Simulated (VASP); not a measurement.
# CoB31P32 (a cell with a defect) in VASP: single point with PBEsol

Aim: the single point of CoB31P32 (a cell with a defect) with PBEsol.

Program: VASP 6.6.1. These are calculated values, not measurements. Logs are shortened: lines on timing, memory, paths and dates and some standing lists are left out, and cuts for length are marked.

**1. The cell of the first run**

The cell holds a defect, 64 atoms: a = 9.040 Å, b = 9.040 Å, c = 9.040 Å, α = 90.00°, β = 90.00°, γ = 90.00°.

**2. Single point, PBEsol**

Input file INCAR:

```
ALGO = Normal ; EDIFF = 1E-6
ENCUT = 520 ; GGA = PS
GGA_COMPAT = False ; ISIF = 2
ISMEAR = -1 ; ISYM = 0
LASPH = True ; LCHARG = False
LREAL = Auto ; LWAVE = False
NBANDS = 169 ; NELM = 120
PREC = Accurate ; SIGMA = 0.05
```

Input file KPOINTS:

```
Automatic mesh
0
Gamma
  1 1 1
  0.25 0.25 0.25
```

Input file POSCAR:

```
CoB31P32
1.0
    9.0403780000      0.0000000000      0.0000000000
    0.0000000000      9.0403780000      0.0000000000
    0.0000000000      0.0000000000      9.0403780000
B Co P
31 1 32
Direct
    0.9991770000      0.9997090000      0.9988970000
    0.0007830000      0.0013210000      0.5006220000
    0.0007730000      0.5013500000      0.0004720000
    0.9985150000      0.4995250000      0.4986830000
    0.5008650000      0.0013450000      0.0005110000
    0.4989560000      0.9990550000      0.4986840000
    0.4989650000      0.4995150000      0.9982090000
    0.2489280000      0.2494410000      0.9980410000
    0.2461070000      0.2467000000      0.4976480000
    0.2497720000      0.7489340000      0.9988050000
    0.2498140000      0.7481960000      0.4999650000
    0.7483270000      0.2503420000      0.9988470000
    0.7477070000      0.2504680000      0.5000330000
    0.7496570000      0.7502390000      0.9997090000
    0.7551360000      0.7556290000      0.5006510000
    0.2489340000      0.9989400000      0.2486480000
    0.2498270000      0.9996900000      0.7479720000
    0.2457520000      0.4984390000      0.2454890000
    0.2498310000      0.5008220000      0.7475240000
    0.7482500000      0.9996920000      0.2495450000
    0.7496590000      0.0005110000      0.7493790000
    0.7478340000      0.5008040000      0.2495090000
    0.7553110000      0.5014900000      0.7550050000
    0.9983240000      0.2494200000      0.2486410000
    0.9991630000      0.2503500000      0.7480370000
    0.9990960000      0.7489210000      0.2495070000
    0.9999880000      0.7502200000      0.7493900000
    0.4979260000      0.2467360000      0.2458150000
    0.5003210000      0.2504890000      0.7474310000
    0.5002410000      0.7481810000      0.2495430000
    0.5009110000      0.7556320000      0.7548850000
    0.5093700000      0.5107600000      0.5091110000
    0.1242820000      0.1248380000      0.1240040000
    0.1242850000      0.1248040000      0.6240750000
    0.1240650000      0.6249800000      0.1237800000
    0.1237850000      0.6247260000      0.6239380000
    0.6243440000      0.1248170000      0.1239910000
    0.6242070000      0.1243630000      0.6239290000
    0.6242090000      0.6247080000      0.1234830000
    0.6433010000      0.6435030000      0.6430520000
    0.3739210000      0.3745250000      0.1226410000
    0.3680020000      0.3686360000      0.6204380000
    0.3742470000      0.8750190000      0.1239440000
    0.3758230000      0.8740560000      0.6246110000
    0.8744890000      0.3748140000      0.1239410000
    0.8736150000      0.3763450000      0.6246680000
    0.8743850000      0.8750350000      0.1250540000
    0.8779900000      0.8785140000      0.6249430000
    0.3739800000      0.1235800000      0.3736960000
    0.3742940000      0.1247700000      0.8741360000
    0.3674800000      0.6210810000      0.3672070000
    0.3757630000      0.6254830000      0.8733320000
    0.8744280000      0.1247630000      0.3740200000
    0.8744690000      0.1258460000      0.8741540000
    0.8736010000      0.6254960000      0.3755090000
    0.8780380000      0.6257750000      0.8777650000
    0.1229410000      0.3745120000      0.3736620000
    0.1242410000      0.3748280000      0.8742110000
    0.1242380000      0.8750260000      0.3739750000
    0.1253240000      0.8750360000      0.8740960000
    0.6207180000      0.3686600000      0.3677200000
    0.6249680000      0.3763460000      0.8733110000
    0.6248800000      0.8740470000      0.3755480000
    0.6251960000      0.8785340000      0.8777090000
```

Potentials or basis: VASP PAW PBE potentials, release 64 (B, Co, P).

The run is started by

```console
cat potpaw_PBE.64/B/POTCAR potpaw_PBE.64/Co/POTCAR potpaw_PBE.64/P/POTCAR > POTCAR
mpirun -np 1 vasp_std > vasp.out
```

OUTCAR:

```text
EDIFF = 1E-6
   ENCUT = 520
   GGA = PS
   ISIF = 2
   ISMEAR = -1
   ISYM = 0
   LASPH = True
   LREAL = Auto
   NELM = 120
   PREC = Accurate

 ion  position               nearest neighbor table
   1  0.999  1.000  0.999-  33 1.96  54 1.96  60 1.96  47 1.96
   2  0.001  0.001  0.501-  48 1.93  34 1.93  59 1.96  53 1.96
   3  0.001  0.501  0.000-  56 1.93  35 1.93  58 1.96  45 1.96
   4  0.999  0.500  0.499-  55 1.95  46 1.95  57 1.95  36 1.96
   5  0.501  0.001  0.001-  64 1.93  37 1.93  50 1.96  43 1.96
   6  0.499  0.999  0.499-  44 1.95  63 1.95  49 1.95  38 1.96
[... 56 lines left out ...]
  63  0.625  0.874  0.376-  15 1.95   6 1.95  20 1.96  30 1.97
  64  0.625  0.879  0.878-   5 1.93  31 1.93  14 1.96  21 1.96

IMPORTANT INFORMATION: All symmetrisations will be switched off!
NOSYMM: (Re-)initialisation of all symmetry stuff for point group C_1.

----------------------------------------------------------------------------------------

                                     Primitive cell

  volume of cell :     738.8559

  direct lattice vectors                    reciprocal lattice vectors
     9.040378000  0.000000000  0.000000000     0.110614844  0.000000000  0.000000000
     0.000000000  9.040378000  0.000000000     0.000000000  0.110614844  0.000000000
     0.000000000  0.000000000  9.040378000     0.000000000  0.000000000  0.110614844

  length of vectors
     9.040378000  9.040378000  9.040378000     0.110614844  0.110614844  0.110614844

  position of ions in fractional coordinates (direct lattice)
     0.999177000  0.999709000  0.998897000
     0.000783000  0.001321000  0.500622000
     0.000773000  0.501350000  0.000472000
     0.998515000  0.499525000  0.498683000
     0.500865000  0.001345000  0.000511000
     0.498956000  0.999055000  0.498684000
[... 56 lines left out ...]
     0.624880000  0.874047000  0.375548000
     0.625196000  0.878534000  0.877709000

  ion indices of the primitive-cell ions
   primitive index   ion index
                 1           1
                 2           2
                 3           3
                 4           4
                 5           5
                 6           6
[... 56 lines left out ...]
                63          63
                64          64

----------------------------------------------------------------------------------------

 KPOINTS: Automatic mesh

Automatic generation of k-mesh.
 Grid dimensions read from file:
 generate k-points for:    1    1    1

 Generating k-lattice:

  Cartesian coordinates                     Fractional coordinates (reciprocal lattice)
     0.110614844  0.000000000  0.000000000     1.000000000  0.000000000  0.000000000
     0.000000000  0.110614844  0.000000000     0.000000000  1.000000000  0.000000000
     0.000000000  0.000000000  0.110614844     0.000000000  0.000000000  1.000000000

  Length of vectors
     0.110614844  0.110614844  0.110614844

  Shift w.r.t. Gamma in fractional coordinates (k-lattice)
     0.250000000  0.250000000  0.250000000

 Subroutine IBZKPT returns following result:
 ===========================================

 Found      4 irreducible k-points:

 Following reciprocal coordinates:
            Coordinates               Weight
  0.250000  0.250000  0.250000      2.000000
 -0.250000  0.250000  0.250000      2.000000
 -0.250000 -0.250000  0.250000      2.000000
  0.250000 -0.250000  0.250000      2.000000
   k-points           NKPTS =      4   k-points in BZ     NKDIM =      4   number of bands    NBANDS=    169
   number of dos      NEDOS =    301   number of ions     NIONS =     64
   total plane-waves  NPLWV = 343000
   dimension x,y,z NGX =    70 NGY =   70 NGZ =   70
   dimension x,y,z NGXF=   140 NGYF=  140 NGZF=  140
   ions per type =              31   1  32
   NGX,Y,Z   is equivalent  to a cutoff of  12.87, 12.87, 12.87 a.u.
   NGXF,Y,Z  is equivalent  to a cutoff of  25.74, 25.74, 25.74 a.u.
 SYSTEM =  unknown system
   PREC   = accura    normal or accurate (medium, high low for compatibility)
   ISTART =      0    job   : 0-new  1-cont  2-samecut
   ICHARG =      2    charge: 1-file 2-atom 10-const
   ISPIN  =      1    spin polarized calculation?
   LNONCOLLINEAR =      F non collinear calculations
   LSORBIT =      F    spin-orbit coupling
   LASPH  =      T    aspherical Exc in radial PAW
   ENCUT  =  520.0 eV  38.22 Ry    6.18 a.u.  16.81 16.81 16.81*2*pi/ulx,y,z
   NELM   =    120;   NELMIN=  2; NELMDL= -5     # of ELM steps
   EDIFF  = 0.1E-05   stopping-criterion for ELM
   LREAL  =      T    real-space projection
   EDIFFG = 0.1E-04   stopping-criterion for IOM
   NSW    =      0    number of steps for IOM
   IBRION =     -1    ionic relax: 0-MD 1-quasi-New 2-CG
   NFREE  =      0    steps in history (QN), initial steepest desc. (CG)
   ISIF   =      2    stress and relaxation
   ISYM   =      0    0-nonsym 1-usesym 2-fastsym
   POTIM  = 0.5000    time-step for ionic-motion
   TEBEG  =    0.0;   TEEND  =   0.0 temperature during run
   PSTRESS=    0.0 pullay stress
   NELECT =     262.0000    total number of electrons
   NUPDOWN=      -1.0000    fix difference up-down
   EMIN   =  10.00;   EMAX   =-10.00  energy-range for DOS
   EFERMI =   0.00;   METHOD = LEGACY
   ISMEAR =    -1;   SIGMA  =   0.05  broadening in eV -4-tet -1-fermi 0-gaus
   EFERMI_NEDOS =   21; number of points for ismear=-14 and -15
   IALGO  =     38    algorithm
   IMIX   =      4    mixing-type and parameters
     AMIX     =   0.40;   BMIX     =  1.00
     AMIX_MAG =   1.60;   BMIX_MAG =  1.00
  volume/ion in A,a.u.               =      11.54        77.91
  Fermi-wavevector in a.u.,A,eV,Ry     =   1.158747  2.189715 18.268473  1.342695
  Thomas-Fermi vector in A             =   2.295346
   LORBIT       =      0    0 simple, 1 ext, 2 COOP (PROOUT), +10 PAW based schemes
   GGA     = PS    functional components
   LHFCALC =     F    Hartree Fock is set to
   AEXX    =    0.0000 exact exchange contribution
   IVDW    =     0    specifies the selected vdW correction
   LEPSILON=     F    determine dielectric tensor
   LRPA    =     F    only Hartree local field effects (RPA)
 non-spin polarized calculation
  energy-cutoff  :      520.00
  volume of cell :      738.86
 maximum number of plane-waves:     19888
 NGX is ok and might be reduce to    70
   NGX = 33   NGY = 33   NGZ = 33

 number of electron     261.9999969 magnetization

 Free energy of the ion-electron system (eV)
  ---------------------------------------------------
  ext. energy  EPLUGINS =         0.00000000
  ---------------------------------------------------
  free energy    TOTEN  =      -435.83942877 eV

  energy without entropy =     -435.81560630  energy(sigma->0) =     -435.82751753

 E-fermi :   8.1245     XC(G=0): -11.1467

 val. band max:        7.9659693551   @ k =  -0.2500   0.2500   0.2500
 cond. band min:       8.2843660134   @ k =  -0.2500  -0.2500   0.2500
 fundamental gap:      0.3183966583
 Fermi energy:         8.1244597408

 k-point     1 :       0.2500    0.2500    0.2500
  band No.  band energies     occupation
      1      -7.7012      2.00000
      2      -6.9693      2.00000
      3      -6.9684      2.00000
      4      -6.9062      2.00000
      5      -6.2491      2.00000
      6      -6.2484      2.00000
[... 135 lines left out ...]
    142      10.5617      0.00000
    143      10.7037      0.00000

 k-point     2 :      -0.2500    0.2500    0.2500
  band No.  band energies     occupation
      1      -7.6999      2.00000
      2      -7.0100      2.00000
      3      -6.9693      2.00000
      4      -6.8608      2.00000
      5      -6.2883      2.00000
      6      -6.2478      2.00000
[... 135 lines left out ...]
    142      10.5864      0.00000
    143      10.6674      0.00000

 k-point     3 :      -0.2500   -0.2500    0.2500
  band No.  band energies     occupation
      1      -7.6999      2.00000
      2      -7.0101      2.00000
      3      -6.9692      2.00000
      4      -6.8608      2.00000
      5      -6.2884      2.00000
      6      -6.2477      2.00000
[... 135 lines left out ...]
    142      10.5862      0.00000
    143      10.6676      0.00000

 k-point     4 :       0.2500   -0.2500    0.2500
  band No.  band energies     occupation
      1      -7.6999      2.00000
      2      -7.0102      2.00000
      3      -6.9685      2.00000
      4      -6.8615      2.00000
      5      -6.2885      2.00000
      6      -6.2472      2.00000
[... 135 lines left out ...]
    142      10.5867      0.00000
    143      10.6684      0.00000
 [bands above 143 left out]

------------------------ aborting loop because EDIFF is reached ----------------------------------------

  FORCE on cell =-STRESS in cart. coord.  units (eV):
  Direction    XX          YY          ZZ          XY          YZ          ZX
  --------------------------------------------------------------------------------------
  -------------------------------------------------------------------------------------
  Total        7.2763253      7.0751924      7.2776892      2.7866799      2.7909249      2.9448513
  in kB       15.7783985     15.3422503     15.7813560      6.0427955      6.0520007      6.3857835
  external PRESSURE =      15.6340016 kB  Pullay stress =       0.0000000 kB

 VOLUME and BASIS-vectors are now :
 -----------------------------------------------------------------------------
  energy-cutoff  :      520.00
  volume of cell :      738.86
      direct lattice vectors                 reciprocal lattice vectors
     9.040378000  0.000000000  0.000000000     0.110614844  0.000000000  0.000000000
     0.000000000  9.040378000  0.000000000     0.000000000  0.110614844  0.000000000
     0.000000000  0.000000000  9.040378000     0.000000000  0.000000000  0.110614844

 POSITION                                       TOTAL-FORCE (eV/Angst)
 -----------------------------------------------------------------------------------
      9.03294      9.03775      9.03041         0.025623      0.027797      0.026030
      0.00708      0.01194      4.52581         0.017164      0.019626     -0.292056
      0.00699      4.53239      0.00427         0.012105     -0.280727      0.015058
      9.02695      4.51589      4.50828         0.045048      0.065573      0.066713
      4.52801      0.01216      0.00462        -0.288003      0.017434      0.015565
      4.51075      9.03183      4.50829         0.068204      0.045446      0.067622
[... 56 lines left out ...]
      5.64915      7.90172      3.39510        -0.128128     -0.048169     -0.059994
      5.65201      7.94228      7.93482         0.139888      0.021249      0.020390
 -----------------------------------------------------------------------------------
    total drift:                               -0.001867     -0.010586     -0.007449

  FREE ENERGIE OF THE ION-ELECTRON SYSTEM (eV)
  ---------------------------------------------------
  free  energy   TOTEN  =      -435.8394287729 eV

  energy  without entropy=     -435.8156062969  energy(sigma->0) =     -435.82751753
```

Run time: 63 min. Hardware: 1 thread of Oxide Virtual Turin-like, shared host; peak memory 0.84 GiB.

What came out:

* Free energy: -435.8394 eV
* Pressure: 1.6 GPa
* Largest force: 0.675 eV/Å
* Band gap on the k mesh: 0.32 eV

Forces on the atoms (eV/Å):
```
B    0.026  0.028  0.026
B    0.017  0.020 -0.292
B    0.012 -0.281  0.015
B    0.045  0.066  0.067
B   -0.288  0.017  0.016
B    0.068  0.045  0.068
B    0.066  0.065  0.046
B    0.025  0.023  0.025
B    0.066  0.065 -0.216
B    0.062  0.087  0.040
B   -0.031  0.067 -0.168
B    0.093  0.060  0.041
B    0.067 -0.034 -0.167
B    0.019  0.016  0.054
B   -0.003 -0.002 -0.124
B    0.025  0.023  0.026
B    0.066  0.035  0.094
B    0.066 -0.225  0.064
B   -0.031 -0.160  0.061
B    0.093  0.034  0.066
B    0.020  0.056  0.020
B    0.058 -0.157 -0.026
B   -0.003 -0.143 -0.001
B    0.024  0.027  0.027
B    0.040  0.061  0.094
B    0.039  0.090  0.062
B    0.055  0.017  0.018
B   -0.217  0.061  0.067
B   -0.167 -0.037  0.066
B   -0.168  0.067 -0.034
B   -0.125 -0.002 -0.004
Co   0.017 -0.027  0.015
P   -0.024 -0.027 -0.027
P   -0.092 -0.086  0.124
P   -0.085  0.130 -0.085
P    0.004 -0.034 -0.034
P    0.127 -0.086 -0.092
P   -0.036  0.006 -0.038
P   -0.033 -0.032  0.007
P   -0.248 -0.223 -0.251
P   -0.061 -0.066 -0.060
P    0.054  0.055  0.635
P    0.145 -0.070  0.001
P   -0.060 -0.051 -0.128
P   -0.073  0.136 -0.001
P   -0.051 -0.057 -0.125
P   -0.014 -0.015 -0.026
P    0.016  0.021  0.137
P   -0.063 -0.060 -0.064
P    0.143  0.006 -0.072
P    0.061  0.669  0.061
P   -0.055 -0.125 -0.051
P   -0.073  0.004  0.143
P   -0.018 -0.024 -0.015
P   -0.051 -0.128 -0.059
P    0.021  0.140  0.020
P   -0.065 -0.066 -0.064
P    0.000  0.137 -0.078
P   -0.002 -0.072  0.144
P   -0.026 -0.015 -0.012
P    0.635  0.054  0.055
P   -0.124 -0.056 -0.050
P   -0.128 -0.048 -0.060
P    0.140  0.021  0.020
```

Caveat: the PAW data sets were made with another functional, which shifts forces and pressure a little.
